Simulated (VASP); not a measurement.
Write the native input for VASP 6.6.1 that does the following.

- Task: single point
- Functional: PBEsol
- Potentials or basis: VASP PAW PBE potentials, release 64 (Na_pv)
- Cutoff: 500 eV
- k mesh: 9 × 9 × 5
- Occupations: fermi-dirac, width 0.15 eV
- Spin: no spin polarisation
- Dipole correction: no
- Further INCAR settings: ALGO = Normal; EDIFF = 1e-06; NBANDS = 14

The structure of Na lies in POSCAR:

```
Na
1.0
    3.8648876347      0.0000000000      0.0000000000
   -1.9324438173      3.3470911862      0.0000000000
    0.0000000000      0.0000000000      6.3139151855
Na
2
Direct
    0.3333333333      0.6666666667      0.2500000000
    0.6666666667      0.3333333333      0.7500000000
```

This isn't the form of Na at room conditions, which is bcc.

The input as run:

INCAR

```
SYSTEM = Na
PREC     = Accurate       ! precision mode
ENCUT    = 500            ! plane-wave cutoff, eV
EDIFF    = 1E-6           ! SCF threshold, eV
ISMEAR   = -1             ! smearing method
SIGMA    = 0.15           ! smearing width, eV
LREAL    = .False.        ! projectors in reciprocal space
LASPH    = .True.         ! aspherical terms in the spheres
NELM     = 120            ! most SCF steps
ALGO     = Normal         ! electronic algorithm
ISIF     = 2              ! what is computed and relaxed
LWAVE    = .False.        ! write WAVECAR
LCHARG   = .False.        ! write CHGCAR
GGA      = PS             ! functional
NBANDS   = 14             ! bands
GGA_COMPAT= .False.
```

KPOINTS

```
Automatic mesh
0
Gamma
  9 9 5
  0 0 0
```

Potentials or basis: VASP PAW PBE potentials, release 64 (Na_pv).

Launch:

```bash
$ cat potpaw_PBE.64/Na_pv/POTCAR > POTCAR
$ mpirun -np 1 vasp_std > vasp.out
```

It gave:

```
Pressure               : -0.7 GPa
Band gap on the k mesh : zero (bands 7 and 8 overlap by 3.52 eV)
```

Caveat: the PAW data sets were made with another functional, which shifts forces and pressure a little.

Wall time 19 s on 1 thread of Intel Xeon 8481C (shared host), peak memory 0.18 GiB.
